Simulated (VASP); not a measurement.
Br: relaxation of cell and atoms with PBE

The system is Br.

```
Br
1.0
     3.66347    0.00000    0.00000
    -1.83174    3.17266    0.00000
     0.00000    0.00000    5.94601
Br
2
Direct
  0.33333 0.66667 0.25000
  0.66667 0.33333 0.75000
```

| Property | Result |
| --- | --- |
| Program | VASP 6.6.1 |
| Task | relaxation of cell and atoms |
| Functional | PBE |
| Potentials or basis | VASP PAW PBE potentials, release 64 (Br) |
| Cutoff | 600 eV |
| k mesh | 18 × 18 × 10 |
| Occupations | gaussian, width 0.1 eV |
| Spin | no spin polarisation |
| Dipole correction | no |
| Further INCAR settings | ALGO = Normal; EDIFF = 1e-06; IBRION = 2; EDIFFG = -0.01; NSW = 100; ISIF = 3 |

* Relaxed volume: 28.71 Å³/atom
* Relaxed cell: a = 3.932 Å, b = 3.932 Å, c = 4.289 Å, α = 90.00°, β = 90.00°, γ = 120.00°
* Space group after relaxing (to 0.1 Å): P6_3/mmc (No. 194)
* Energy gained by relaxing: 292.8 meV/atom
* Ionic steps: 26
* Pressure after relaxing: 0.0 GPa
* Band gap on the k mesh: zero (bands 7 and 8 overlap by 1.94 eV)

The path:
```csv
step,energy change (eV),largest force (eV/Å),pressure (GPa),volume (Å³)
1,0.0000,0.0000,-3.31,69.11
2,-0.1320,0.0000,-2.67,62.21
3,-0.2163,0.0000,-0.67,54.89
4,-0.2191,0.0000,0.31,52.86
5,-0.2196,0.0000,-0.01,53.44
6,-0.2195,0.0000,0.15,53.15
7,-0.2233,0.0000,0.18,53.08
8,-0.2494,0.0000,0.27,52.83
9,-0.3412,0.0000,0.63,52.21
10,-0.4923,0.0000,3.02,50.48
11,-0.4824,0.0000,5.00,49.53
12,-0.4943,0.0000,4.05,49.96
13,-0.4946,0.0000,4.07,49.96
14,-0.4955,0.0000,4.12,49.98
15,-0.4969,0.0000,4.22,50.01
16,-0.4981,0.0000,4.43,50.06
17,-0.5002,0.0000,4.40,50.14
18,-0.5061,0.0000,4.16,50.37
19,-0.5173,0.0000,3.78,50.83
20,-0.5368,0.0000,3.07,51.76
21,-0.5650,0.0000,1.82,53.65
22,-0.5854,0.0000,-0.09,57.53
23,-0.5854,0.0000,-0.03,57.38
24,-0.5854,0.0000,-0.03,57.38
25,-0.5855,0.0000,-0.01,57.40
26,-0.5857,0.0000,0.03,57.43
```

Final structure:
```cif
data_structure
_symmetry_space_group_name_H-M 'P 1'
_symmetry_Int_Tables_number 1
_cell_length_a 3.9320
_cell_length_b 3.9320
_cell_length_c 4.2890
_cell_angle_alpha 90.000
_cell_angle_beta 90.000
_cell_angle_gamma 120.000
_cell_volume 57.43
loop_
_atom_site_label
_atom_site_type_symbol
_atom_site_fract_x
_atom_site_fract_y
_atom_site_fract_z
_atom_site_occupancy
Br1 Br 0.33333 0.66667 0.25000 1
Br2 Br 0.66667 0.33333 0.75000 1
```

Levels at points of the mesh, in eV from the Fermi level:
```
           k point  band 5  band 6  band 7  band 8  band 9  band 10
(0.00, 0.00, 0.00)   -2.05   -0.20   -0.20    0.88    6.29     6.71
(0.50, 0.00, 0.00)   -2.56   -1.51   -1.13    0.29    6.32     9.93
(0.00, 0.00, 0.50)   -1.13   -1.13   -1.13   -1.13    8.86     8.86
(0.50, 0.00, 0.50)   -1.60   -1.60    0.11    0.11    8.30     8.30
```

Wall time 14 min on 1 thread of Intel(R) Xeon(R) 6975P-C (Granite Rapids), on a shared host, peak memory 0.35 GiB.

Caveat: the volume moved by over 15 % at a fixed basis, so the end points are rough.
